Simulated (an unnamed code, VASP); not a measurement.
## One calculation of AsSe3, two programs

```xyz
8
Lattice="2.8904 1.6688 6.9225 -2.8904 1.6688 6.9225 0.0000 -3.3376 6.9225" Properties=species:S:1:pos:R:3 pbc="T T T"
As    0.0000    0.0000    7.0118
As    0.0000    0.0000   13.7557
Se    2.1008    0.1594    8.5728
Se   -1.1885    1.7396    8.5728
Se   -0.9123   -1.8991    8.5728
Se   -2.1008   -0.1594   12.1946
Se    1.1885   -1.7396   12.1946
Se    0.9123    1.8991   12.1946
```

Alike in both runs: functional PBE; k mesh 3 × 3 × 3; occupations gaussian, width 0.2 eV; no spin polarisation.

The unnamed code relaxed the structure, and its values are those at the end. VASP's run is a single point on that final structure, the one shown.

|  | VASP | unnamed code |
| --- | --- | --- |
| version | VASP 6.6.1 | unnamed code |
| potentials or method | VASP PAW PBE potentials, release 64 (As, Se) | scalar-relativistic, plane waves, PAW |
| plane-wave cutoff (eV) | 500 | 420 |
| valence electrons in the cell | 46 | 126 |

The unnamed code gave:

```
gap on the k mesh at the Fermi level (eV) : none
pressure (GPa)                            : -0.1
rms of the force components (eV/Å)        : 0.013
```

Question: What did VASP give for the same quantities?

Answer: gap on the k mesh at the Fermi level (eV): none; pressure (GPa): 0.0; rms of the force components (eV/Å): 0.013.

A gap of «none» marks a metal or a gap that the smearing closes. VASP's potentials hold 46 valence electrons a cell and the unnamed code's 126, so a difference there can come from the potentials and not from the codes.

The k mesh is coarse, so the values compare programs but aren't converged.

Time and hardware:

- unnamed code: 77 s of wall time on 1 thread of an Intel Xeon Platinum 8375C (Ice Lake), started by `dft run input.yaml --threads 1 --pin off --max-ram 2560MiB --backend cpu --events-out ev --progress --plain --runs-dir out`.

Each run was timed once on a host shared with other jobs, which can slow it. The unnamed code's time covers its whole relaxation, of 8 steps. The unnamed code was a development build. These times show the scale of the cost.
